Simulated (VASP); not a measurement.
SnB17N18 (a cell with a defect): single point with PBE

SnB17N18 (a cell with a defect):

```
B N Sn
1.0
     7.46503    0.00000    0.00000
    -3.73252    6.46491    0.00000
     0.00000    0.00000    6.49548
B N Sn
17 18 1
Direct
  0.00319 0.16613 0.23260
  0.32686 0.16519 0.78577
  0.00240 0.49803 0.22348
  0.32724 0.50402 0.76950
  0.00232 0.83328 0.22810
  0.32914 0.83502 0.80949
  0.33594 0.16695 0.22763
  0.66029 0.16446 0.79528
  0.33580 0.49893 0.22692
  0.33620 0.83320 0.25334
  0.65987 0.83705 0.76774
  0.67147 0.16683 0.22472
  0.99551 0.16840 0.75698
  0.67079 0.49824 0.23584
  0.00004 0.50395 0.79576
  0.67039 0.83315 0.22710
  0.99867 0.83679 0.78532
  0.21787 0.27887 0.75613
  0.11382 0.05565 0.23480
  0.21970 0.61213 0.80910
  0.11357 0.38832 0.23480
  0.21783 0.94571 0.80509
  0.11233 0.72139 0.24921
  0.54118 0.26054 0.79151
  0.44829 0.05721 0.24969
  0.53861 0.62541 0.73339
  0.44292 0.38716 0.20675
  0.55218 0.94508 0.80852
  0.44722 0.72222 0.24455
  0.88481 0.27953 0.76771
  0.78094 0.05543 0.23477
  0.90344 0.62224 0.79212
  0.78354 0.38555 0.19553
  0.88495 0.94582 0.75391
  0.78237 0.72607 0.20681
  0.67390 0.49067 0.58525
```

```
Program             : VASP 6.6.1
Task                : single point
Functional          : PBE
Potentials or basis : VASP PAW PBE potentials, release 64 (B, N, Sn_d)
Cutoff              : 520 eV
k mesh              : 1 × 1 × 1, shifted
Occupations         : fermi-dirac, width 0.01 eV
Spin                : no spin polarisation
```

| Item | Value |
| --- | --- |
| Largest force | 0.313 eV/Å |

Forces in eV/Å, atoms in the order of the input:
```
B   -0.205  0.113 -0.004
B    0.074 -0.157  0.038
B   -0.163  0.099  0.004
B    0.237 -0.104 -0.104
B   -0.131  0.117 -0.002
B    0.177 -0.083 -0.015
B   -0.119  0.108  0.029
B    0.108 -0.073 -0.019
B   -0.149  0.075  0.002
B   -0.111  0.091  0.040
B    0.184 -0.137 -0.034
B   -0.166  0.099 -0.085
B    0.117 -0.088  0.025
B   -0.102  0.067 -0.010
B    0.182 -0.092 -0.011
B   -0.123  0.119 -0.008
B    0.112 -0.040  0.043
N   -0.096  0.086  0.016
N    0.160 -0.139  0.000
N   -0.296  0.100 -0.008
N    0.213 -0.093  0.000
N   -0.171  0.169 -0.020
N    0.150 -0.122  0.009
N    0.056  0.110 -0.032
N    0.087 -0.098  0.012
N   -0.149  0.081  0.105
N    0.126 -0.075 -0.023
N   -0.179  0.081 -0.030
N    0.123 -0.108 -0.005
N   -0.147  0.061 -0.018
N    0.202 -0.132  0.018
N   -0.122  0.043 -0.043
N    0.161 -0.073  0.043
N   -0.098  0.086  0.046
N    0.036 -0.078  0.024
Sn   0.020 -0.012  0.018
```

Levels at points of the mesh, in eV from the Fermi level:
```tsv
k point	band 75	band 76	band 77	band 78	band 79	band 80	band 81	band 82
(0.25, 0.25, 0.25)	-2.06	-1.74	-1.64	-0.26	2.30	2.45	2.91	3.25
```

It took 13 min on 1 thread of Intel Xeon 8259CL, on a shared host, peak memory 0.44 GiB.

Caveat: the cell carries a net charge on a neutralising background, which shifts energy and pressure; the cell is charged against a uniform background, so pressure and absolute levels hang on convention; spin-orbit coupling is left out, which moves the levels of the heavy elements.
